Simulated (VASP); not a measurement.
Set up this calculation in VASP 6.6.1, as the native input.

| Quantity | Value |
| --- | --- |
| Task | single point |
| Functional | PBE |
| Potentials or basis | VASP PAW PBE potentials, release 64 (Rb_sv, Zr_sv, Si) |
| Cutoff | 500 eV |
| k mesh | 5 × 5 × 2 |
| Occupations | gaussian, width 0.2 eV |
| Spin | no spin polarisation |
| Dipole correction | no |
| Further INCAR settings | ALGO = Normal; EDIFF = 1e-06; NBANDS = 32 |

The structure of RbZr2Si3 lies in POSCAR:

```
RbZr2Si3
1.0
    3.9414698995      0.0000000029      0.0000000000
   -1.9707349523      3.4134130597      0.0000000000
    0.0000000000      0.0000000000     11.1749058528
Rb Zr Si
1 2 3
Direct
    0.0000000000      0.0000000000      0.0000000000
    0.3333333333      0.6666666667      0.6341440216
    0.6666666667      0.3333333333      0.3658559784
    0.0000000000      0.0000000000      0.5000000000
    0.3333333333      0.6666666667      0.2388624008
    0.6666666667      0.3333333333      0.7611375992
```

The cell was generated, and may not be a known phase.

These files were run (other wordings do the same):

INCAR

```
ALGO     = Normal         # electronic algorithm
EDIFF    = 1E-6           # SCF threshold, eV
ENCUT    = 500            # plane-wave cutoff, eV
GGA      = PE             # functional
GGA_COMPAT= False        
ISIF     = 2              # what is computed and relaxed
ISMEAR   = 0              # smearing method
LASPH    = True           # aspherical terms in the spheres
LCHARG   = False          # write CHGCAR
LREAL    = False          # projectors in reciprocal space
LWAVE    = False          # write WAVECAR
NBANDS   = 32             # bands
NELM     = 120            # most SCF steps
PREC     = Accurate       # precision mode
SIGMA    = 0.2            # smearing width, eV
```

KPOINTS

```
k-points
0
Gamma
  5 5 2
```

Potentials or basis: VASP PAW PBE potentials, release 64 (Rb_sv, Zr_sv, Si).

Launch:

```console
$ cat potpaw_PBE.64/Rb_sv/POTCAR potpaw_PBE.64/Zr_sv/POTCAR potpaw_PBE.64/Si/POTCAR > POTCAR
$ mpirun -np 1 vasp_std > vasp.out
```

It gave:

```
Pressure               : 0.1 GPa
Largest force          : 0.056 eV/Å
Band gap on the k mesh : zero (an odd number of electrons rules out a gap without spin polarisation)
```

Caveat: the k points lie up to 0.37 Å⁻¹ apart, too coarse for converged energies and pressures of a metal; an odd number of electrons without spin polarisation forces a metal; a magnetic or distorted state may lie lower.

Run time: 66 s on 1 thread of Intel Xeon 8481C, with other jobs on the host, peak memory 0.27 GiB.
